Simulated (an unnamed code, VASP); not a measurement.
## N in VASP and in the unnamed code

```xyz
8
Lattice="6.1101 0.0000 0.0000 0.0000 6.1101 0.0000 0.0000 0.0000 6.1101" Properties=species:S:1:pos:R:3 pbc="T T T"
N     0.3182    0.3182    0.3182
N     2.7368    5.7919    3.3733
N     3.3733    2.7368    5.7919
N     5.7919    3.3733    2.7368
N     5.7922    5.7922    5.7922
N     3.3730    0.3179    2.7371
N     2.7371    3.3730    0.3179
N     0.3179    2.7371    3.3730
```

Alike in both runs: functional PBE; k mesh 4 × 4 × 4; occupations gaussian, width 0.02 eV; no spin polarisation.

The unnamed code relaxed the structure, and its values are those at the end. VASP's run is a single point on that final structure, the one shown.

```csv
,VASP,unnamed code
version,VASP 6.6.1,unnamed code
potentials or method,"VASP PAW PBE potentials, release 64 (N_h)","scalar-relativistic, plane waves, PAW"
plane-wave cutoff (eV),1330,420
valence electrons in the cell,40,40
```

VASP gave:

| Item | Value |
| --- | --- |
| gap on the k mesh at the Fermi level (eV) | 7.68 |
| least direct gap on the mesh (eV) | 7.69 |
| pressure (GPa) | 0.0 |
| rms of the force components (eV/Å) | 0.032 |

Question: Which values does the unnamed code return?

Answer: gap on the k mesh at the Fermi level (eV): 7.67; least direct gap on the mesh (eV): 7.68; pressure (GPa): 0.0; rms of the force components (eV/Å): 0.003.

The functional is the same, so the differences come from potentials, cutoffs and numerics.
